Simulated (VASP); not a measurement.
# GaAs (I-4m2) in VASP: single point with r2SCAN

Aim: the single point of GaAs with r2SCAN.

Everything below comes from runs of VASP 6.6.1. Logs are shortened: lines on timing, memory, paths and dates and some standing lists are left out, and cuts for length are marked.

## Step 1: The cell of the first run

The structure is tetragonal, space group I-4m2 (No. 119). Conventional cell: a = 4.047 Å, b = 4.047 Å, c = 5.618 Å, α = 90.00°, β = 90.00°, γ = 90.00°. Ga (site symmetry -4m2) has 4 As at 2.46 Å within 3.3 Å. As (site symmetry -4m2) has 4 Ga at 2.46 Å within 3.3 Å.

## Step 2: Single point, r2SCAN, non-collinear spin, zero start, spin-orbit coupling (epitaxial xy strain +1.0%)

Input file POSCAR:

```
GaAs
1.0
    0.0000000000      2.8614159464      2.8090795023
    2.8614159464      0.0000000000      2.8090795023
    2.8614159464      2.8614159464      0.0000000000
Ga As
1 1
Direct
    0.0000000000      0.0000000000      0.0000000000
    0.2500000000      0.2500000000      0.2500000000
```

Input file INCAR.step1:

```
ALGO = Normal
EDIFF = 1E-4
ENCUT = 520
GGA = PE
GGA_COMPAT = False
ISMEAR = -1
LASPH = True
LCHARG = False
LREAL = False
LSORBIT = True
LWAVE = True
MAGMOM = 0 0 0 0 0 0
NBANDS = 30
NELM = 150
PREC = Accurate
SIGMA = 0.02
```

Input file INCAR.step2:

```
ALGO = Normal
EDIFF = 1E-7
ENCUT = 520
GGA_COMPAT = False
ISIF = 2
ISMEAR = -1
ISTART = 1
LASPH = True
LCHARG = False
LMIXTAU = True
LORBIT = 11
LORBMOM = True
LREAL = False
LSORBIT = True
LWAVE = False
MAGMOM = 0 0 0 0 0 0
METAGGA = R2SCAN
NBANDS = 30
NELM = 150
PREC = Accurate
SIGMA = 0.02
```

Input file KPOINTS:

```
k-points
0
Gamma
  8 8 8
```

Potentials or basis: VASP PAW PBE potentials, release 64 (Ga_d, As).

The run is started by

```
> cat potpaw_PBE.64/Ga_d/POTCAR potpaw_PBE.64/As/POTCAR > POTCAR
> cp INCAR.step1 INCAR
> mpirun -np 1 vasp_ncl > vasp.out
> cp INCAR.step2 INCAR
> mpirun -np 1 vasp_ncl > vasp.out
```

OUTCAR:

```text
EDIFF = 1E-7
   ENCUT = 520
   ISIF = 2
   ISMEAR = -1
   ISTART = 1
   LASPH = True
   LORBIT = 11
   LREAL = False
   LSORBIT = True
   METAGGA = R2SCAN
   NELM = 150
   PREC = Accurate

 ion  position               nearest neighbor table
   1  0.000  0.000  0.000-   2 2.46   2 2.46   2 2.46   2 2.46
   2  0.250  0.250  0.250-   1 2.46   1 2.46   1 2.46   1 2.46

  LATTYP: Found a body centered tetragonal cell.
 ALAT       =     4.0466532390
 C/A-ratio  =     1.3883470297

  Lattice vectors:

 A1 = (   0.0000000000,  -2.8614159464,  -2.8090795023)
 A2 = (   0.0000000000,   2.8614159464,  -2.8090795023)
 A3 = (   2.8614159464,   0.0000000000,   2.8090795023)

Analysis of symmetry for initial positions (statically):
=====================================================================
 Subroutine PRICEL returns:
 Original cell was already a primitive cell.

 Routine SETGRP: Setting up the symmetry group for a
 body centered tetragonal supercell.

 Subroutine GETGRP returns: Found  8 space group operations
 (whereof  8 operations were pure point group operations)
 out of a pool of 16 trial point group operations.

The static configuration has the point symmetry D_2d.

Analysis of symmetry for dynamics (positions and initial velocities):
=====================================================================
 Subroutine PRICEL returns:
 Original cell was already a primitive cell.

 Routine SETGRP: Setting up the symmetry group for a
 body centered tetragonal supercell.

 Subroutine GETGRP returns: Found  8 space group operations
 (whereof  8 operations were pure point group operations)
 out of a pool of 16 trial point group operations.

The dynamic configuration has the point symmetry D_2d.

Analysis of structural, dynamic, and magnetic symmetry:
=====================================================================
 Subroutine PRICEL returns:
 Original cell was already a primitive cell.

 Routine SETGRP: Setting up the symmetry group for a
 body centered tetragonal supercell.

 Subroutine GETGRP returns: Found  8 space group operations
 (whereof  8 operations were pure point group operations)
 out of a pool of 16 trial point group operations.

The overall configuration has the point symmetry D_2d.

[... 971 lines left out ...]
      0.00000      0.00000      0.00000        -0.000000     -0.000000     -0.000000
      1.43071      1.43071      1.40454         0.000000      0.000000      0.000000
 -----------------------------------------------------------------------------------
    total drift:                               -0.000001     -0.000001     -0.000003

  FREE ENERGIE OF THE ION-ELECTRON SYSTEM (eV)
  ---------------------------------------------------
  free  energy   TOTEN  =       -27.0668664687 eV

  energy  without entropy=      -27.0668664687  energy(sigma->0) =      -27.06686647

 orbital moment (x)

 # of ion     p       d       tot
 ----------------------------------------
  1         0.000   0.000   0.000
  2        -0.000   0.000  -0.000
 ----------------------------------------
           -0.000   0.000  -0.000

 orbital moment (y)

 # of ion     p       d       tot
 ----------------------------------------
  1        -0.000   0.000   0.000
  2         0.000   0.000   0.000
 ----------------------------------------
            0.000   0.000   0.000

 orbital moment (z)

 # of ion     p       d       tot
 ----------------------------------------
  1         0.000  -0.000  -0.000
  2         0.000   0.000   0.000
 ----------------------------------------
            0.000   0.000   0.000

 Spin-Orbit-Coupling matrix elements

 Ion:    1  E_soc:     -0.0113237
 l=   1
     0.0000000    -0.0010836    -0.0010818
    -0.0010836     0.0000000    -0.0010836
    -0.0010818    -0.0010836     0.0000000
 l=   2
     0.0000000    -0.0001606     0.0000000    -0.0001606    -0.0006433
    -0.0001606     0.0000000    -0.0004828    -0.0001607    -0.0001610
     0.0000000    -0.0004828     0.0000000    -0.0004828     0.0000000
    -0.0001606    -0.0001607    -0.0004828     0.0000000    -0.0001610
    -0.0006433    -0.0001610     0.0000000    -0.0001610     0.0000000
 l=   3
     0.0000000     0.0000000     0.0000000     0.0000000     0.0000000     0.0000000     0.0000000
     0.0000000     0.0000000     0.0000000     0.0000000     0.0000000     0.0000000     0.0000000
     0.0000000     0.0000000     0.0000000     0.0000000     0.0000000     0.0000000     0.0000000
     0.0000000     0.0000000     0.0000000     0.0000000     0.0000000     0.0000000     0.0000000
     0.0000000     0.0000000     0.0000000     0.0000000     0.0000000     0.0000000     0.0000000
     0.0000000     0.0000000     0.0000000     0.0000000     0.0000000     0.0000000     0.0000000
     0.0000000     0.0000000     0.0000000     0.0000000     0.0000000     0.0000000     0.0000000

 Ion:    2  E_soc:     -0.0228391
 l=   1
     0.0000000    -0.0038073    -0.0037826
    -0.0038073     0.0000000    -0.0038073
    -0.0037826    -0.0038073     0.0000000
 l=   2
     0.0000000    -0.0000038     0.0000000    -0.0000038    -0.0000036
    -0.0000038     0.0000000    -0.0000027    -0.0000037    -0.0000010
     0.0000000    -0.0000027     0.0000000    -0.0000027     0.0000000
    -0.0000038    -0.0000037    -0.0000027     0.0000000    -0.0000010
    -0.0000036    -0.0000010     0.0000000    -0.0000010     0.0000000
 l=   3
     0.0000000     0.0000000     0.0000000     0.0000000     0.0000000     0.0000000     0.0000000
     0.0000000     0.0000000     0.0000000     0.0000000     0.0000000     0.0000000     0.0000000
     0.0000000     0.0000000     0.0000000     0.0000000     0.0000000     0.0000000     0.0000000
     0.0000000     0.0000000     0.0000000     0.0000000     0.0000000     0.0000000     0.0000000
     0.0000000     0.0000000     0.0000000     0.0000000     0.0000000     0.0000000     0.0000000
     0.0000000     0.0000000     0.0000000     0.0000000     0.0000000     0.0000000     0.0000000
     0.0000000     0.0000000     0.0000000     0.0000000     0.0000000     0.0000000     0.0000000

 total charge

# of ion       s       p       d       tot
------------------------------------------
    1        0.847   0.778   9.996  11.620
    2        1.204   1.627   0.031   2.862
--------------------------------------------------
tot          2.051   2.404  10.027  14.482

 magnetization (x)

# of ion       s       p       d       tot
------------------------------------------
    1        0.000  -0.000   0.000   0.000
    2        0.000   0.000   0.000   0.000
--------------------------------------------------
tot          0.000   0.000   0.000   0.000

 magnetization (y)

# of ion       s       p       d       tot
------------------------------------------
    1        0.000   0.000   0.000   0.000
    2        0.000   0.000   0.000   0.000
--------------------------------------------------
tot          0.000   0.000   0.000   0.000

 magnetization (z)

# of ion       s       p       d       tot
------------------------------------------
    1        0.000  -0.000   0.000  -0.000
    2       -0.000   0.000  -0.000   0.000
--------------------------------------------------
tot         -0.000  -0.000  -0.000  -0.000
```

OUTCAR.step1:

```text
EDIFF = 1E-4
   ENCUT = 520
   GGA = PE
   ISMEAR = -1
   LASPH = True
   LREAL = False
   LSORBIT = True
   NELM = 150
[... 1075 lines left out ...]
     0.0000000     0.0000000     0.0000000     0.0000000     0.0000000     0.0000000     0.0000000
     0.0000000     0.0000000     0.0000000     0.0000000     0.0000000     0.0000000     0.0000000
     0.0000000     0.0000000     0.0000000     0.0000000     0.0000000     0.0000000     0.0000000
     0.0000000     0.0000000     0.0000000     0.0000000     0.0000000     0.0000000     0.0000000
     0.0000000     0.0000000     0.0000000     0.0000000     0.0000000     0.0000000     0.0000000
     0.0000000     0.0000000     0.0000000     0.0000000     0.0000000     0.0000000     0.0000000

=======================================================================

 ========================================================
```

OSZICAR.step1:

```text
N       E                     dE             d eps       ncg     rms          rms(c)
DAV:   1     0.131422383678E+03    0.13142E+03   -0.82791E+03  5754   0.166E+03
DAV:   2     0.887988542264E+01   -0.12254E+03   -0.11581E+03  5580   0.443E+02
DAV:   3    -0.785010301179E+01   -0.16730E+02   -0.16525E+02  6128   0.115E+02
DAV:   4    -0.842478793943E+01   -0.57468E+00   -0.57361E+00  6288   0.231E+01
DAV:   5    -0.843456398270E+01   -0.97760E-02   -0.97747E-02  5986   0.297E+00    0.285E+00
DAV:   6    -0.829337595522E+01    0.14119E+00   -0.18294E-01  7668   0.834E+00    0.165E+00
DAV:   7    -0.827593861975E+01    0.17437E-01   -0.94408E-02  5998   0.223E+00    0.580E-01
DAV:   8    -0.827701987818E+01   -0.10813E-02   -0.15565E-02  6404   0.191E+00    0.127E-01
DAV:   9    -0.827724862791E+01   -0.22875E-03   -0.20647E-03  6476   0.916E-01    0.690E-02
DAV:  10    -0.827730474427E+01   -0.56116E-04   -0.25906E-04  6004   0.145E-01
   1 F= -.82773047E+01 E0= -.82773031E+01  d E =-.326397E-05  mag=    -0.0000     0.0000     0.0000
```

Run time: 34 min. Hardware: 1 thread of Oxide Virtual Turin-like, shared host; peak memory 0.41 GiB.

What came out:

- Free energy: -27.0669 eV
- Pressure: -0.7 GPa
- Net moment: 0.00 μB per cell
- Valence electrons inside the program's atomic spheres: Ga 11.62; As 2.86

Moments on the atoms (μB; x, y, z):
```
Ga  0.00 0.00 0.00
As  0.00 0.00 0.00
```

Caveat: the cell differs from its parent crystal (epitaxial xy strain +1.0%); the PAW data sets were made with another functional, which shifts forces and pressure a little.
